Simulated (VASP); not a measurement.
The system is TiC.

```
Ti C
1.0
     0.00000    2.16572    2.16572
     2.16572    0.00000    2.16572
     2.16572    2.16572    0.00000
Ti C
1 1
Direct
  0.00000 0.00000 0.00000
  0.50000 0.50000 0.50000
```

* Program: VASP 6.6.1
* Task: relaxation of cell and atoms
* Functional: PBEsol
* Potentials or basis: VASP PAW PBE potentials, release 64 (Ti_sv, C)
* Cutoff: 600 eV
* k mesh: 14 × 14 × 14
* Occupations: gaussian, width 0.1 eV
* Spin: no spin polarisation

At the start: pressure -6.6 GPa; volume 10.16 Å³/atom.

Q: How do energy, volume and symmetry change on relaxing?

A: Over 6 steps the energy falls by 5.5 meV/atom and the volume is 9.90 Å³/atom (-2.6 %); space group Fm-3m (No. 225, to 0.1 Å) before and after.

Step by step:
```tsv
step	energy change (eV)	largest force (eV/Å)	pressure (GPa)	volume (Å³)
1	0.0000	0.0000	-6.57	20.32
2	0.0094	0.0000	9.87	19.12
3	-0.0109	0.0000	-0.06	19.80
4	-0.0109	0.0000	0.07	19.79
5	-0.0109	0.0000	-0.08	19.80
6	-0.0109	0.0000	0.00	19.79
```

Final structure:
```
Ti C
1.0
     0.00000    2.14699    2.14699
     2.14699    0.00000    2.14699
     2.14699    2.14699    0.00000
Ti C
1 1
Cartesian
  0.0000 2.1470 2.1470
  2.1470 2.1470 2.1470
```

Caveat: the PAW data sets were made with another functional, which shifts forces and pressure a little.

The PBEsol cell relaxation behind this (2 atoms in its input) needed 79 s (wall time) on one MPI rank of Intel Xeon 8481C. Launch command: `mpirun -np 1 vasp_std > vasp.out`. The host was shared with other jobs, which can slow a run.
